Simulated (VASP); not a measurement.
Write the native input for VASP 6.6.1 that does the following.

* Task: single point
* Functional: PBE
* Potentials or basis: VASP PAW PBE potentials, release 64 (P)
* Cutoff: 500 eV
* k mesh: 13 × 13 × 9
* Occupations: fermi-dirac, width 0.1 eV
* Spin: non-collinear spin, zero start, spin-orbit coupling
* Starting moments: [[0.0, 0.0, 0.0], [0.0, 0.0, 0.0]] μB
* Dipole correction: no
* Further INCAR settings: ALGO = Normal; EDIFF = 1e-06; NBANDS = 22

The structure of P lies in POSCAR:

```
P
1.0
   -2.6870751213      3.0387754380      1.2828129973
    3.0387754380     -2.6870751213      1.2828129973
    2.3283032306      2.3283032306     -0.6386732231
P
2
Direct
    0.9668659313      0.0331340687      1.0000000000
    0.7831340687      0.2168659313      0.5000000000
```

These files were run (other wordings do the same):

INCAR

```
SYSTEM = P
PREC = Accurate ; ENCUT = 500
EDIFF = 1E-6 ; ISMEAR = -1
SIGMA = 0.1 ; LREAL = .False.
LASPH = .True. ; NELM = 200
ALGO = Normal ; ISIF = 2
LWAVE = .False. ; LCHARG = .False.
MAGMOM = 0 0 0 0 0 0 ; LORBIT = 11
LSORBIT = .True. ; GGA_COMPAT = .False.
LORBMOM = .True. ; GGA = PE
NBANDS = 22
```

KPOINTS

```
Automatic mesh
0
Gamma
  13 13 9
  0 0 0
```

Potentials or basis: VASP PAW PBE potentials, release 64 (P).

Command:

```sh
$ cat potpaw_PBE.64/P/POTCAR > POTCAR
$ mpirun -np 1 vasp_ncl > vasp.out
```

Results of the run:

* Pressure: -0.3 GPa
* Largest force: 0.061 eV/Å
* Net moment: 0.00 μB per cell
* Valence electrons inside the program's atomic spheres: P 2.42

Run time: 12 min on 1 thread of Oxide Virtual Turin-like Processor (shared host), peak memory 0.48 GiB.
